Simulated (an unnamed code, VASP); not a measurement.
**Zr in VASP and in the unnamed code**

```
Zr
1.0
     3.36226    0.00000    0.00000
    -1.68113    2.91180    0.00000
     0.00000    0.00000   10.79216
Zr
4
Direct
  0.00000 0.00000 0.00000
  0.00000 0.00000 0.50000
  0.33333 0.66667 0.25000
  0.66667 0.33333 0.75000
```

Alike in both runs: task single point; functional r2SCAN; k mesh 13 × 13 × 4; occupations fermi-dirac, width 0.1 eV; no spin polarisation.

|  | VASP | unnamed code |
| --- | --- | --- |
| version | VASP 6.6.1 | unnamed code |
| potentials or method | VASP PAW PBE potentials, release 64 (Zr_sv) | plane waves (500 eV) with PAW, scalar-relativistic |
| plane-wave cutoff (eV) | 520 | 500 |
| valence electrons in the cell | 48 | 48 |

The unnamed code gave:

- pressure (GPa): -8.6
- traceless stress, the component that is largest in VASP (GPa): -0.22

Question: Which values does VASP return?

Answer: Pressure (GPa): -8.7; traceless stress, the component that is largest in VASP (GPa): -0.22.

VASP's potentials were made for PBE, not for r2SCAN.

Time and hardware:

- unnamed code: 28 s of wall time on 1 thread of an Intel Xeon Platinum 8259CL (Skylake/Cascade Lake), started by `dft run input.yaml --threads 1 --pin off --max-ram 3584MiB --backend cpu --events-out ev --progress --plain --runs-dir out`.

Each run was timed once on a host shared with other jobs, which can slow it. A run may also have computed things that aren't shown. The unnamed code was a development build. These times show the scale of the cost.
